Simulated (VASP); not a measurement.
Wanted: the native input for a VASP 6.6.1 run.

```yaml
Task: relaxation of cell and atoms
Functional: PBEsol-based screened hybrid with 25 % exact exchange
Potentials_or_basis: VASP PAW PBE potentials, release 64 (Ti_sv)
Cutoff: 550 eV
k_mesh: 5 × 5 × 3
Occupations: fermi-dirac, width 0.05 eV
Spin: no spin polarisation
Dipole_correction: no
Grid_for_exact_exchange_PRECFOCK: Normal
Share_of_exact_exchange: 0.25
Second_try: timeout
Further_INCAR_settings: ALGO = Normal; EDIFF = 1e-07; IBRION = 2; EDIFFG = -0.01; NSW = 60; ISIF = 3
Screening_parameter: 0.207 1/Å
```

Crystal: Ti.

```
Ti
1.0
     2.95000    0.00000    0.00000
    -1.47500    2.55477    0.00000
     0.00000    0.00000    4.68000
Ti
2
Direct
  0.66667 0.33333 0.75000
  0.33333 0.66667 0.25000
```

One way to write it, as run:

POSCAR

```
Ti
1.0
    2.9500000000      0.0000000000      0.0000000000
   -1.4750000000      2.5547749412      0.0000000000
    0.0000000000      0.0000000000      4.6800000000
Ti
2
Direct
    0.6666666667      0.3333333333      0.7500000000
    0.3333333333      0.6666666667      0.2500000000
```

INCAR.step1

```
ALGO = Normal
EDIFF = 1E-5
EDIFFG = -0.005
ENCUT = 550
GGA = PE
GGA_COMPAT = F
IBRION = 2
ISIF = 3
ISMEAR = -1
KPAR = 8
LASPH = T
LCHARG = F
LREAL = F
LWAVE = T
NBANDS = 19
NELM = 120
NELMIN = 4
NSW = 100
PREC = Accurate
SIGMA = 0.05
```

INCAR.step2

```
AEXX = 0.25
ALGO = Normal
EDIFF = 1E-7
EDIFFG = -0.01
ENCUT = 550
GGA = PS
GGA_COMPAT = F
HFSCREEN = 0.207
IBRION = 2
ISIF = 3
ISMEAR = -1
ISTART = 1
KPAR = 8
LASPH = T
LCHARG = F
LHFCALC = T
LREAL = F
LWAVE = F
NELM = 120
NELMIN = 4
NSW = 60
PREC = Accurate
PRECFOCK = Normal
SIGMA = 0.05
```

KPOINTS

```
k-points
0
Gamma
  5 5 3
```

Potentials or basis: VASP PAW PBE potentials, release 64 (Ti_sv).

Run with:

```bash
$ cat potpaw_PBE.64/Ti_sv/POTCAR > POTCAR
$ cp INCAR.step1 INCAR
$ mpirun -np 8 vasp_std > vasp.out
$ cp INCAR.step2 INCAR
$ mpirun -np 8 vasp_std > vasp.out
```

It gave:

* Relaxed volume: 16.57 Å³/atom
* Relaxed cell: a = 2.925 Å, b = 2.925 Å, c = 4.474 Å, α = 90.00°, β = 90.00°, γ = 120.00°
* Space group after relaxing (to 0.1 Å): P6_3/mmc (No. 194)
* Energy gained by relaxing: 30.3 meV/atom
* Ionic steps: 8
* Pressure after relaxing: 0.0 GPa
* Band gap on the k mesh: zero (bands 12 and 13 overlap by 1.00 eV)

Caveat: the k points lie up to 0.50 Å⁻¹ apart in the final cell, too coarse for converged energies and pressures of a metal; the PAW data sets were made with another functional, which shifts forces and pressure a little.

Wall time 15 min on 8 MPI ranks on Intel(R) Xeon(R) 6975P-C (Granite Rapids) (shared host), peak memory 0.25 GiB a rank.
